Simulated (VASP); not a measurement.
Crystal: Ag.

```
CELL_PARAMETERS angstrom
3.78167 0.00000 0.00000
-1.89084 3.27502 0.00000
0.00000 0.00000 4.29043
ATOMIC_POSITIONS crystal
Ag 0.22540 0.00000 0.33333
Ag 0.00000 0.22540 0.66667
Ag 0.77460 0.77460 0.00000
```

```yaml
Program: VASP 6.6.1
Task: relaxation of cell and atoms
Functional: r2SCAN
Potentials_or_basis: VASP PAW PBE potentials, release 64 (Ag)
Cutoff: 600 eV
k_mesh: 6 × 6 × 4
Occupations: gaussian, width 0.1 eV
Spin: no spin polarisation
```

At the start: pressure 72.2 GPa; volume 17.71 Å³/atom.

How do energy, volume and symmetry change on relaxing?

Over 46 steps the energy falls by 2736.3 meV/atom and the volume is 17.55 Å³/atom (-0.9 %); space group P3_121 (No. 152, to 0.1 Å) before, Im-3m (No. 229, to 0.1 Å).

The path:
| step | energy change (eV) | largest force (eV/Å) | pressure (GPa) | volume (Å³) |
| --- | --- | --- | --- | --- |
| 1 | 0.0000 | 15.5940 | 72.23 | 53.14 |
| 3 | -3.8866 | 0.1821 | -6.76 | 129.97 |
| 5 | -6.3314 | 0.0032 | -10.06 | 83.01 |
| 7 | -6.9988 | 0.8495 | -5.36 | 68.56 |
| 9 | -7.2227 | 0.8505 | -1.73 | 62.85 |
| 11 | -7.3628 | 0.0509 | 1.13 | 59.43 |
| 13 | -7.3706 | 0.0069 | -0.37 | 60.49 |
| 15 | -7.3760 | 0.0308 | -0.75 | 60.74 |
| 17 | -7.4412 | 0.2895 | -0.54 | 59.85 |
| 19 | -7.7849 | 2.1117 | 8.79 | 50.90 |
| 21 | -7.8546 | 1.7307 | 3.86 | 53.24 |
| 23 | -7.8593 | 1.8419 | 4.79 | 52.66 |
| 25 | -7.8615 | 1.8483 | 4.75 | 52.64 |
| 27 | -7.8641 | 1.8728 | 4.72 | 52.58 |
| 29 | -7.8669 | 1.8578 | 4.64 | 52.61 |
| 31 | -7.8862 | 1.7815 | 4.15 | 52.74 |
| 33 | -7.9540 | 1.5035 | 2.41 | 53.23 |
| 35 | -8.0971 | 0.6789 | -2.92 | 55.25 |
| 37 | -8.1103 | 0.3816 | -4.94 | 56.36 |
| 39 | -8.1950 | 0.1536 | -1.78 | 53.81 |
| 41 | -8.2060 | 0.0480 | -0.09 | 52.77 |
| 43 | -8.2072 | 0.0131 | 0.19 | 52.60 |
| 45 | -8.2086 | 0.0284 | -0.19 | 52.74 |
| 46 | -8.2088 | 0.0236 | -0.02 | 52.64 |

Final structure:
```cif
data_structure
_symmetry_space_group_name_H-M 'P 1'
_symmetry_Int_Tables_number 1
_cell_length_a 4.5702
_cell_length_b 4.5702
_cell_length_c 2.9104
_cell_angle_alpha 90.000
_cell_angle_beta 90.000
_cell_angle_gamma 120.000
_cell_volume 52.64
loop_
_atom_site_label
_atom_site_type_symbol
_atom_site_fract_x
_atom_site_fract_y
_atom_site_fract_z
_atom_site_occupancy
Ag1 Ag 0.33396 0.00000 0.33333 1
Ag2 Ag 0.00000 0.33396 0.66667 1
Ag3 Ag 0.66604 0.66604 0.00000 1
```

Caveat: the k points lie up to 0.54 Å⁻¹ apart in the final cell, too coarse for converged energies and pressures of a metal; a cell axis changed by over 15 % at a fixed basis, so the end point is rough; the PAW data sets were made with another functional, which shifts forces and pressure a little.

Timing: the r2SCAN cell relaxation behind this (3 atoms in its input) needed 54 min on one MPI rank of Intel Xeon Platinum 8375C (Ice Lake). Command: `mpirun -np 1 vasp_std > vasp.out`. The host was shared, so the time is rough.
